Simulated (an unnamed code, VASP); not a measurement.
## Al3SiNi: VASP beside the unnamed code

```xyz
5
Lattice="4.6393 0.0000 0.0000 0.0000 4.6393 0.0000 0.0000 0.0000 4.6393" Properties=species:S:1:pos:R:3 pbc="T T T"
Al    0.0000    2.3196    2.3196
Al    2.3196    2.3196    0.0000
Al    2.3196    0.0000    2.3196
Si    2.3196    2.3196    2.3196
Ni    0.0000    0.0000    0.0000
```

Change from the starting cell: species swapped into the Mn3GaC type (Pm-3m, No. 221).

Alike in both runs: task relaxation of cell and atoms; functional PBE; k mesh 8 × 8 × 8; occupations gaussian, width 0.1 eV; no spin polarisation.

|  | VASP | unnamed code |
| --- | --- | --- |
| version | VASP 6.6.1 | unnamed code |
| potentials or method | VASP PAW PBE potentials, release 64 (Al, Si, Ni) | scalar-relativistic, plane waves, PAW |
| plane-wave cutoff (eV) | 600 | 420 |
| valence electrons in the cell | 23 | 31 |

The unnamed code gave:

| Property | Result |
| --- | --- |
| gap on the k mesh at the Fermi level, each at its own relaxed structure (eV) | none |
| relaxed volume (Å³/atom) | 20.66 |
| relaxed length of the cell vector where the two differ most in proportion (Å) | 4.692 |

Problem. What did VASP give for the same quantities?

Solution. gap on the k mesh at the Fermi level, each at its own relaxed structure (eV): none; relaxed volume (Å³/atom): 20.69; relaxed length of the cell vector where the two differ most in proportion (Å): 4.694.

A gap of «none» marks a metal or a gap that the smearing closes. VASP's potentials hold 23 valence electrons a cell and the unnamed code's 31, so a difference there can come from the potentials and not from the codes.

How long it took:

|  | VASP | unnamed code |
| --- | --- | --- |
| wall time | not given | 14 s |
| run on | 1 core | 1 thread |
| processor | Intel Xeon Platinum 8488C (Sapphire Rapids) | Intel Xeon 6975P-C (Granite Rapids) |
| launch command | `mpirun -np 1 vasp_std > vasp.out` | `dft run input.yaml --threads 1 --pin off --max-ram 2560MiB --backend cpu --events-out ev --progress --plain --runs-dir out` |

Each run was timed once on a shared host, so it is rough. The unnamed code's time covers its whole relaxation, of 4 steps. The unnamed code was a development build. These times show the scale of the cost.
